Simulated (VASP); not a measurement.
# CdSe (F-43m) in VASP: single point with LDA

Aim: the single point of CdSe with LDA.

All numbers are computed with VASP 6.6.1; they aren't measurements. Logs are shortened: lines on timing, memory, paths and dates and some standing lists are left out, and cuts for length are marked.

### Step 1. The cell of the first run

The structure is cubic, space group F-43m (No. 216). Conventional cell: a = 6.008 Å, b = 6.008 Å, c = 6.008 Å, α = 90.00°, β = 90.00°, γ = 90.00°. Within 3.4 Å of Cd (site symmetry -43m) lie 4 Se at 2.60 Å. Se (site symmetry -43m) has 4 Cd at 2.60 Å within 3.4 Å.

### Step 2. Single point, LDA

Input file INCAR:

```
SYSTEM = CdSe
ALGO = Normal ; EDIFF = 1E-6
ENCUT = 500 ; GGA_COMPAT = .FALSE.
ISIF = 2 ; ISMEAR = 0
LASPH = .TRUE. ; LCHARG = .TRUE.
LELF = .TRUE. ; LREAL = .FALSE.
LVHAR = .TRUE. ; LWAVE = .FALSE.
NBANDS = 16 ; NELM = 120
PREC = Accurate ; SIGMA = 0.01
```

Input file KPOINTS:

```
k-points
0
G
  14 14 14
  0 0 0
```

Input file POSCAR:

```
CdSe
1.0
    0.0000000000      3.0039818931      3.0039818931
    3.0039818931      0.0000000000      3.0039818931
    3.0039818931      3.0039818931      0.0000000000
Cd Se
1 1
Direct
    0.0000000000      0.0000000000      0.0000000000
    0.2500000000      0.2500000000      0.2500000000
```

Potentials or basis: VASP PAW LDA potentials, release 64 (Cd, Se).

On the command line:

```console
> cat potpaw_LDA.64/Cd/POTCAR potpaw_LDA.64/Se/POTCAR > POTCAR
> mpirun -np 1 vasp_std > vasp.out
```

OUTCAR:

```text
SYSTEM = CdSe
   EDIFF = 1E-6
   ENCUT = 500
   ISIF = 2
   ISMEAR = 0
   LASPH = .TRUE.
   LREAL = .FALSE.
   NELM = 120
   PREC = Accurate

 ion  position               nearest neighbor table
   1  0.000  0.000  0.000-   2 2.60   2 2.60   2 2.60   2 2.60
   2  0.250  0.250  0.250-   1 2.60   1 2.60   1 2.60   1 2.60

  LATTYP: Found a face centered cubic cell.
 ALAT       =     6.0079637862

  Lattice vectors:

 A1 = (   0.0000000000,   3.0039818931,   3.0039818931)
 A2 = (   3.0039818931,   0.0000000000,   3.0039818931)
 A3 = (   3.0039818931,   3.0039818931,   0.0000000000)

Analysis of symmetry for initial positions (statically):
=====================================================================
 Subroutine PRICEL returns:
 Original cell was already a primitive cell.

 Routine SETGRP: Setting up the symmetry group for a
 face centered cubic supercell.

 Subroutine GETGRP returns: Found 24 space group operations
 (whereof 24 operations were pure point group operations)
 out of a pool of 48 trial point group operations.

The static configuration has the point symmetry T_d .

Analysis of symmetry for dynamics (positions and initial velocities):
=====================================================================
 Subroutine PRICEL returns:
 Original cell was already a primitive cell.

 Routine SETGRP: Setting up the symmetry group for a
 face centered cubic supercell.

 Subroutine GETGRP returns: Found 24 space group operations
 (whereof 24 operations were pure point group operations)
 out of a pool of 48 trial point group operations.

The dynamic configuration has the point symmetry T_d .

 Subroutine INISYM returns: Found 24 space group operations
 (whereof 24 operations are pure point group operations),
 and found     1 'primitive' translations

----------------------------------------------------------------------------------------

                                     Primitive cell

  volume of cell :      54.2153

  direct lattice vectors                    reciprocal lattice vectors
     0.000000000  3.003981893  3.003981893    -0.166445744  0.166445744  0.166445744
     3.003981893  0.000000000  3.003981893     0.166445744 -0.166445744  0.166445744
     3.003981893  3.003981893  0.000000000     0.166445744  0.166445744 -0.166445744

  length of vectors
     4.248271934  4.248271934  4.248271934     0.288292485  0.288292485  0.288292485

  position of ions in fractional coordinates (direct lattice)
     0.000000000  0.000000000  0.000000000
     0.250000000  0.250000000  0.250000000
[... 77 lines left out ...]
   EDIFF  = 0.1E-05   stopping-criterion for ELM
   LREAL  =      F    real-space projection
   EDIFFG = 0.1E-04   stopping-criterion for IOM
   NSW    =      0    number of steps for IOM
   IBRION =     -1    ionic relax: 0-MD 1-quasi-New 2-CG
   NFREE  =      0    steps in history (QN), initial steepest desc. (CG)
   ISIF   =      2    stress and relaxation
   ISYM   =      2    0-nonsym 1-usesym 2-fastsym
   POTIM  = 0.5000    time-step for ionic-motion
   TEBEG  =    0.0;   TEEND  =   0.0 temperature during run
   PSTRESS=    0.0 pullay stress
   NELECT =      18.0000    total number of electrons
   NUPDOWN=      -1.0000    fix difference up-down
   EMIN   =  10.00;   EMAX   =-10.00  energy-range for DOS
   EFERMI =   0.00;   METHOD = LEGACY
   ISMEAR =     0;   SIGMA  =   0.01  broadening in eV -4-tet -1-fermi 0-gaus
   EFERMI_NEDOS =   21; number of points for ismear=-14 and -15
   IALGO  =     38    algorithm
   IMIX   =      4    mixing-type and parameters
     AMIX     =   0.40;   BMIX     =  1.00
     AMIX_MAG =   1.60;   BMIX_MAG =  1.00
  volume/ion in A,a.u.               =      27.11       182.93
  Fermi-wavevector in a.u.,A,eV,Ry     =   1.133596  2.142186 17.484033  1.285040
  Thomas-Fermi vector in A             =   2.270299
   LORBIT       =      0    0 simple, 1 ext, 2 COOP (PROOUT), +10 PAW based schemes
   GGA     = CA    functional components
   LHFCALC =     F    Hartree Fock is set to
   AEXX    =    0.0000 exact exchange contribution
   IVDW    =     0    specifies the selected vdW correction
   LEPSILON=     F    determine dielectric tensor
   LRPA    =     F    only Hartree local field effects (RPA)
 non-spin polarized calculation
 Gauss-broadening in eV      SIGMA  =   0.01
  energy-cutoff  :      500.00
  volume of cell :       54.22
 maximum number of plane-waves:      1392
   NGX = 15   NGY = 15   NGZ = 15

 number of electron      17.9999994 magnetization

 Free energy of the ion-electron system (eV)
  ---------------------------------------------------
  ext. energy  EPLUGINS =         0.00000000
  ---------------------------------------------------
  free energy    TOTEN  =        -6.76255295 eV

  energy without entropy =       -6.76255295  energy(sigma->0) =       -6.76255295

 E-fermi :   1.2424     XC(G=0):  -9.4547

 val. band max:        1.1204844010   @ k =   0.0000   0.0000   0.0000
 cond. band min:       1.5593150879   @ k =   0.0000   0.0000   0.0000
 fundamental gap:      0.4388306869
 Fermi energy:         1.2423511623

 k-point     1 :       0.0000    0.0000    0.0000
  band No.  band energies     occupation
      1     -11.7420      2.00000
      2      -6.9670      2.00000
      3      -6.9670      2.00000
      4      -6.9670      2.00000
      5      -6.5460      2.00000
      6      -6.5460      2.00000
[... 433 lines left out ...]
      3      -6.8649      2.00000
      4      -6.7535      2.00000
      5      -6.5564      2.00000
      6      -6.5220      2.00000
[... 8 lines left out ...]
     15      12.3352      0.00000
     16      12.6310      0.00000

 [... further k-points ...]

------------------------ aborting loop because EDIFF is reached ----------------------------------------

  FORCE on cell =-STRESS in cart. coord.  units (eV):
  Direction    XX          YY          ZZ          XY          YZ          ZX
  --------------------------------------------------------------------------------------
  -------------------------------------------------------------------------------------
  Total        0.1618089      0.1618089      0.1618089      0.0000000      0.0000000     -0.0000000
  in kB        4.7817956      4.7817956      4.7817956      0.0000000      0.0000000     -0.0000000
  external PRESSURE =       4.7817956 kB  Pullay stress =       0.0000000 kB

 VOLUME and BASIS-vectors are now :
 -----------------------------------------------------------------------------
  energy-cutoff  :      500.00
  volume of cell :       54.22
      direct lattice vectors                 reciprocal lattice vectors
     0.000000000  3.003981893  3.003981893    -0.166445744  0.166445744  0.166445744
     3.003981893  0.000000000  3.003981893     0.166445744 -0.166445744  0.166445744
     3.003981893  3.003981893  0.000000000     0.166445744  0.166445744 -0.166445744

 POSITION                                       TOTAL-FORCE (eV/Angst)
 -----------------------------------------------------------------------------------
      0.00000      0.00000      0.00000         0.000000      0.000000      0.000000
      1.50199      1.50199      1.50199        -0.000000     -0.000000     -0.000000
 -----------------------------------------------------------------------------------
    total drift:                                0.000000      0.000000     -0.000000

  FREE ENERGIE OF THE ION-ELECTRON SYSTEM (eV)
  ---------------------------------------------------
  free  energy   TOTEN  =        -6.7625529534 eV

  energy  without entropy=       -6.7625529534  energy(sigma->0) =       -6.76255295
```

OSZICAR:

```text
N       E                     dE             d eps       ncg     rms          rms(c)
DAV:   1     0.106871884461E+03    0.10687E+03   -0.86725E+03  3360   0.985E+02
DAV:   2    -0.305196037704E+01   -0.10992E+03   -0.10365E+03  3960   0.249E+02
DAV:   3    -0.711548787671E+01   -0.40635E+01   -0.40558E+01  3984   0.499E+01
DAV:   4    -0.713285600740E+01   -0.17368E-01   -0.17367E-01  4224   0.322E+00
DAV:   5    -0.713296516431E+01   -0.10916E-03   -0.10916E-03  4048   0.219E-01    0.675E+00
DAV:   6    -0.679337176066E+01    0.33959E+00   -0.50971E-01  5080   0.931E+00    0.523E+00
DAV:   7    -0.676578692628E+01    0.27585E-01   -0.12299E-01  4272   0.246E+00    0.218E+00
DAV:   8    -0.676285242410E+01    0.29345E-02   -0.13144E-02  3656   0.144E+00    0.217E-01
DAV:   9    -0.676256212682E+01    0.29030E-03   -0.13563E-03  4224   0.515E-01    0.417E-02
DAV:  10    -0.676254877767E+01    0.13349E-04   -0.11361E-04  3952   0.147E-01    0.328E-02
DAV:  11    -0.676255333825E+01   -0.45606E-05   -0.16456E-05  4224   0.350E-02    0.117E-02
DAV:  12    -0.676255295345E+01    0.38481E-06   -0.11881E-06  2560   0.161E-02
   1 F= -.67625530E+01 E0= -.67625530E+01  d E =-.195328E-69
```

stdout:

```text
POSCAR found type information on POSCAR CdSe
 POSCAR found :  2 types and       2 ions
 scaLAPACK will be used
 LDA part: xc-table for (Slater(with rela. corr.)+CA(PZ))
 , standard interpolation
 POSCAR, INCAR and KPOINTS ok, starting setup
 FFT: planning ... GRIDC
 FFT: planning ... GRID_SOFT
 FFT: planning ... GRID
 WAVECAR not read
 entering main loop
```

It took 28 s on 1 thread of Intel Xeon 8481C, shared host; peak memory 0.22 GiB.

What came out:

| Quantity | Value |
| --- | --- |
| Free energy | -6.7626 eV |
| Pressure | 0.5 GPa |
| Band gap on the k mesh | 0.44 eV |

Caveat: semilocal functionals underestimate gaps, and a narrow one can read as zero.
